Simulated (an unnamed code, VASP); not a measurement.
**BeS: VASP beside the unnamed code**

INCAR

```
SYSTEM = BeS
PREC = Accurate
ENCUT = 600
EDIFF = 1E-7
ISMEAR = 0
SIGMA = 0.02
LREAL = .FALSE.
LASPH = .TRUE.
NELM = 120
ALGO = Normal
ISIF = 3
LWAVE = .FALSE.
LCHARG = .FALSE.
GGA = CA
IBRION = 2
NSW = 100
EDIFFG = -0.002
GGA_COMPAT = .FALSE.
NELMIN = 4
```

File KPOINTS:

```
Automatic mesh
0
G
  8 8 8
  0 0 0
```

Contents of POSCAR:

```
BeS
1.0
    0.0000000000      2.4351516500      2.4351516500
    2.4351516500      0.0000000000      2.4351516500
    2.4351516500      2.4351516500      0.0000000000
Be S
1 1
Direct
    0.0000000000      0.0000000000      0.0000000000
    0.2500000000      0.2500000000      0.2500000000
```

Input for the unnamed code:

```yaml
crystal:
  lattice:
    - [0.0, 2.43515165, 2.43515165]
    - [2.43515165, 0.0, 2.43515165]
    - [2.43515165, 2.43515165, 0.0]
  atoms:
    - { symbol: Be, position: [0.0, 0.0, 0.0] }
    - { symbol: S, position: [0.25, 0.25, 0.25] }
basis:
  ecutwfc: 420
kpoints:
  mp_grid: { grid: [8, 8, 8] }
hamiltonian:
  xc: lda
  pseudopotentials: { kind: paw, paw: { folder: soft_1 } }
scf:
  occupations: { method: gaussian, width: 0.02 }
output:
  forces: true
  stress: true
  eigenvalues: true
  write_density: true
  write_potential: true
  elf: true
  volumetric_format: npy
relax:
  adjacent_minimum: "off"
  f_tol: 0.002
  max_steps: 80
  cell: { stress_tol: 0.02 }
```

Alike in both runs: task relaxation of cell and atoms; functional LDA; k mesh 8 × 8 × 8; occupations gaussian, width 0.02 eV; no spin polarisation.

```csv
,VASP,unnamed code
version,VASP 6.6.1,unnamed code
potentials or method,"VASP PAW LDA potentials, release 64 (Be, S), cutoff 600 eV","scalar-relativistic, plane waves, PAW"
valence electrons in the cell,8,8
```

```tsv
	VASP	unnamed code	unnamed code less VASP
gap on the k mesh at the Fermi level, each at its own relaxed structure (eV)	2.83	2.83	-0.007
relaxed volume (Å³/atom)	13.80	13.79	-0.010
relaxed cell length with the largest relative difference (Å)	3.392	3.391	-0.0008
```

LDA's correlation is that of Perdew and Zunger in VASP and of Perdew and Wang (1992) in the unnamed code.

Time and hardware:

- unnamed code: 4 s of wall time on 2 threads of an Intel Xeon Platinum 8259CL (Skylake/Cascade Lake), started by `dft run input.yaml --threads 2 --pin off --max-ram 5120MiB --backend cpu --events-out ev --progress --plain --runs-dir out`.

Each time is that of a single run on a shared host, so it is rough. The unnamed code's time covers its whole relaxation, of 5 steps. The unnamed code was a development build.
